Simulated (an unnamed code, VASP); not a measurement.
HfS2 in VASP and in the unnamed code

```xyz
9
Lattice="6.2346 0.0000 0.0000 -3.1173 5.3993 0.0000 0.0000 0.0000 24.2200" Properties=species:S:1:pos:R:3 pbc="T T T"
S     2.0782    3.5996   13.8150
S    -1.0270    5.3893   13.8149
S     5.2102    1.8053   13.8149
S     1.0524    1.7930   16.6975
S     4.1585    3.5968   16.6974
S     1.0503    5.4044   16.6974
Hf    0.0089    3.5980   15.2723
Hf    0.0089   -0.0015   15.2512
Hf    3.1261    1.7983   15.2437
```

Alike in both runs: task single point; functional PBEsol; k mesh 6 × 6 × 1; occupations gaussian, width 0.04 eV; no spin polarisation.

```csv
,VASP,unnamed code
version,VASP 6.6.1,unnamed code
potentials or method,"VASP PAW PBE potentials, release 64 (S, Hf_pv)","scalar-relativistic, plane waves, PAW"
plane-wave cutoff (eV),400,420
valence electrons in the cell,66,114
```

```csv
,VASP,unnamed code,unnamed code less VASP
gap on the k mesh at the Fermi level (eV),1.14,1.12,-0.021
least direct gap on the mesh (eV),1.75,1.74,-0.012
rms of the force components (eV/Å),0.011,0.022,+0.0109
```

VASP's potentials were made for PBE, not for PBEsol, and the unnamed code warns of the same on its side. With one functional, cell and mesh, what is left measures potentials, basis and numerics. VASP's potentials hold 66 valence electrons a cell and the unnamed code's 114, so a difference there can come from the potentials and not from the codes. The unnamed code's warnings: near symmetry operation missed by atoms, xc potential rough in thin density.

Spin-orbit coupling is off throughout.

Cost of the runs:

- unnamed code: 64 s of wall time on 2 threads of an AMD EPYC 7R13 (Zen 3), started by `dft run input.yaml --threads 2 --pin off --max-ram 32768MiB --backend cpu --events-out ev --progress --plain --runs-dir out`.

Each run was timed once on a host shared with other jobs, which can slow it. A time includes anything else that the run computed. The unnamed code was a development build.
